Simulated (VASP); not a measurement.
# Si (I4_1/amd) in VASP: single point with LDA

Aim: the single point of Si with LDA.

Everything below comes from runs of VASP 6.6.1. Logs are shortened: lines on timing, memory, paths and dates and some standing lists are left out, and cuts for length are marked.

### 1 The cell of the first run

Symmetry: I4_1/amd, No. 141, tetragonal system. Conventional cell: a = 3.820 Å, b = 3.820 Å, c = 5.276 Å, α = 90.00°, β = 90.00°, γ = 90.00°. Si (site symmetry -4m2) has 4 Si at 2.32 Å within 3.1 Å.

### 2 Single point, LDA

INCAR

```
  PREC = Accurate
  ENCUT = 520
  EDIFF = 1E-7
  ISMEAR = 0
  SIGMA = 0.05
  LREAL = False
  LASPH = True
  NELM = 80
  ALGO = Normal
  ISIF = 2
  LWAVE = False
  LCHARG = True
  GGA = CA
  LELF = True
  LVHAR = True
  NBANDS = 16
```

KPOINTS

```
regular mesh
0
Gamma
  10 10 6
```

POSCAR

```
Si
1.0
    0.0000000000     -2.7007989451     -2.7007989451
    0.0000000000      2.7007989451     -2.7007989451
    5.2757406594      0.0000000000      0.0000000000
Si
4
Direct
    0.5000000000      0.5000000000      0.0000000000
    0.0000000000      0.0000000000      0.5000000000
    0.0000000000      0.5000000000      0.2500000000
    0.5000000000      0.0000000000      0.7500000000
```

Potentials or basis: VASP PAW LDA potentials, release 64 (Si).

The run is started by

```bash
$ cat potpaw_LDA.64/Si/POTCAR > POTCAR
$ mpirun -np 1 vasp_std > vasp.out
```

OUTCAR:

```text
PREC = Accurate
   ENCUT = 520
   EDIFF = 1E-7
   ISMEAR = 0
   LREAL = False
   LASPH = True
   NELM = 80
   ISIF = 2
   GGA = CA

 ion  position               nearest neighbor table
   1  0.500  0.500  0.000-   3 2.32   4 2.32   4 2.32   3 2.32
   2  0.000  0.000  0.500-   3 2.32   4 2.32   3 2.32   4 2.32
   3  0.000  0.500  0.250-   1 2.32   2 2.32   2 2.32   1 2.32
   4  0.500  0.000  0.750-   1 2.32   2 2.32   1 2.32   2 2.32

  LATTYP: Found a simple tetragonal cell.
 ALAT       =     3.8195064974
 C/A-ratio  =     1.3812623864

  Lattice vectors:

 A1 = (   0.0000000000,  -2.7007989451,  -2.7007989451)
 A2 = (   0.0000000000,   2.7007989451,  -2.7007989451)
 A3 = (   5.2757406594,   0.0000000000,   0.0000000000)

Analysis of symmetry for initial positions (statically):
=====================================================================
 Subroutine PRICEL returns following result:

  LATTYP: Found a body centered tetragonal cell.
 ALAT       =     3.8195064974
 C/A-ratio  =     1.3812623864

  Lattice vectors:

 A1 = (  -2.6378703297,   0.0000000000,   2.7007989451)
 A2 = (  -2.6378703297,   0.0000000000,  -2.7007989451)
 A3 = (   2.6378703297,  -2.7007989451,   0.0000000000)

   2 primitive cells build up your supercell.

 Routine SETGRP: Setting up the symmetry group for a
 simple tetragonal supercell.

 Subroutine GETGRP returns: Found 16 space group operations
 (whereof  8 operations were pure point group operations)
 out of a pool of 16 trial point group operations.

The static configuration has the point symmetry D_2d.
 The point group associated with its full space group is D_4h.

Analysis of symmetry for dynamics (positions and initial velocities):
=====================================================================
 Subroutine PRICEL returns following result:

  LATTYP: Found a body centered tetragonal cell.
 ALAT       =     3.8195064974
 C/A-ratio  =     1.3812623864

  Lattice vectors:

 A1 = (  -2.6378703297,   0.0000000000,   2.7007989451)
 A2 = (  -2.6378703297,   0.0000000000,  -2.7007989451)
 A3 = (   2.6378703297,  -2.7007989451,   0.0000000000)

   2 primitive cells build up your supercell.
[... 104 lines left out ...]
   LNONCOLLINEAR =      F non collinear calculations
   LSORBIT =      F    spin-orbit coupling
   LASPH  =      T    aspherical Exc in radial PAW
   ENCUT  =  520.0 eV  38.22 Ry    6.18 a.u.   7.10  7.10  9.81*2*pi/ulx,y,z
   NELM   =     80;   NELMIN=  2; NELMDL= -5     # of ELM steps
   EDIFF  = 0.1E-06   stopping-criterion for ELM
   LREAL  =      F    real-space projection
   EDIFFG = 0.1E-05   stopping-criterion for IOM
   NSW    =      0    number of steps for IOM
   IBRION =     -1    ionic relax: 0-MD 1-quasi-New 2-CG
   NFREE  =      0    steps in history (QN), initial steepest desc. (CG)
   ISIF   =      2    stress and relaxation
   ISYM   =      2    0-nonsym 1-usesym 2-fastsym
   POTIM  = 0.5000    time-step for ionic-motion
   TEBEG  =    0.0;   TEEND  =   0.0 temperature during run
   PSTRESS=    0.0 pullay stress
   NELECT =      16.0000    total number of electrons
   NUPDOWN=      -1.0000    fix difference up-down
   EMIN   =  10.00;   EMAX   =-10.00  energy-range for DOS
   EFERMI =   0.00;   METHOD = LEGACY
   ISMEAR =     0;   SIGMA  =   0.05  broadening in eV -4-tet -1-fermi 0-gaus
   EFERMI_NEDOS =   21; number of points for ismear=-14 and -15
   IALGO  =     38    algorithm
   IMIX   =      4    mixing-type and parameters
     AMIX     =   0.40;   BMIX     =  1.00
     AMIX_MAG =   1.60;   BMIX_MAG =  1.00
  volume/ion in A,a.u.               =      19.24       129.85
  Fermi-wavevector in a.u.,A,eV,Ry     =   0.969800  1.832656 12.796443  0.940512
  Thomas-Fermi vector in A             =   2.099882
   LORBIT       =      0    0 simple, 1 ext, 2 COOP (PROOUT), +10 PAW based schemes
   GGA     = CA    functional components
   LHFCALC =     F    Hartree Fock is set to
   AEXX    =    0.0000 exact exchange contribution
   IVDW    =     0    specifies the selected vdW correction
   LEPSILON=     F    determine dielectric tensor
   LRPA    =     F    only Hartree local field effects (RPA)
 non-spin polarized calculation
 Gauss-broadening in eV      SIGMA  =   0.05
  energy-cutoff  :      520.00
  volume of cell :       76.97
 maximum number of plane-waves:      2090
   NGX = 15   NGY = 15   NGZ = 19

 number of electron      16.0000000 magnetization

 Free energy of the ion-electron system (eV)
  ---------------------------------------------------
  ext. energy  EPLUGINS =         0.00000000
  ---------------------------------------------------
  free energy    TOTEN  =       -23.81657047 eV

  energy without entropy =      -23.81655573  energy(sigma->0) =      -23.81656310

 E-fermi :   6.3606     XC(G=0):  -9.7562

 val. band max:        6.2916088947   @ k =   0.0000   0.0000   0.0000
 cond. band min:       6.4396207195   @ k =   0.0000   0.0000   0.1667
 fundamental gap:      0.1480118247
 Fermi energy:         6.3606261205

 k-point     1 :       0.0000    0.0000    0.0000
  band No.  band energies     occupation
      1      -6.0500      2.00000
      2      -1.6623      2.00000
      3      -1.6623      2.00000
      4       3.1028      2.00000
      5       3.1028      2.00000
      6       6.1288      2.00000
[... 433 lines left out ...]
      3      -0.4800      2.00000
      4       2.2029      2.00000
      5       3.3262      2.00000
      6       3.4964      2.00000
[... 8 lines left out ...]
     15      12.9559      0.00000
     16      13.2541      0.00000

 [... further k-points ...]

------------------------ aborting loop because EDIFF is reached ----------------------------------------

  FORCE on cell =-STRESS in cart. coord.  units (eV):
  Direction    XX          YY          ZZ          XY          YZ          ZX
  --------------------------------------------------------------------------------------
  -------------------------------------------------------------------------------------
  Total        1.8687390      0.8295479      0.8295479      0.0000000      0.0000000     -0.0000000
  in kB       38.9010458     17.2684796     17.2684796      0.0000000      0.0000000     -0.0000000
  external PRESSURE =      24.4793350 kB  Pullay stress =       0.0000000 kB

 VOLUME and BASIS-vectors are now :
 -----------------------------------------------------------------------------
  energy-cutoff  :      520.00
  volume of cell :       76.97
      direct lattice vectors                 reciprocal lattice vectors
     0.000000000 -2.700798945 -2.700798945     0.000000000 -0.185130404 -0.185130404
     0.000000000  2.700798945 -2.700798945     0.000000000  0.185130404 -0.185130404
     5.275740659  0.000000000  0.000000000     0.189546846  0.000000000  0.000000000

 POSITION                                       TOTAL-FORCE (eV/Angst)
 -----------------------------------------------------------------------------------
      0.00000      0.00000     -2.70080         0.000000     -0.000000      0.000000
      2.63787      0.00000      0.00000        -0.000000      0.000000     -0.000000
      1.31894      1.35040     -1.35040         0.000000     -0.000000      0.000000
      3.95681     -1.35040     -1.35040         0.000000     -0.000000     -0.000000
 -----------------------------------------------------------------------------------
    total drift:                               -0.000000      0.000000     -0.000000

  FREE ENERGIE OF THE ION-ELECTRON SYSTEM (eV)
  ---------------------------------------------------
  free  energy   TOTEN  =       -23.8165704712 eV

  energy  without entropy=      -23.8165557275  energy(sigma->0) =      -23.81656310
```

Wall time 37 s (1 thread of AMD EPYC 9R45 (Zen 5), shared host); peak memory 0.17 GiB.

What came out:

```yaml
Free_energy: -23.8166 eV
Pressure: 2.4 GPa
Band_gap_on_the_k_mesh: 0.15 eV
```

Stress tensor (GPa, compression positive):
```
3.89 0.00 0.00
0.00 1.73 0.00
0.00 0.00 1.73
```

A k mesh can miss the band edges.
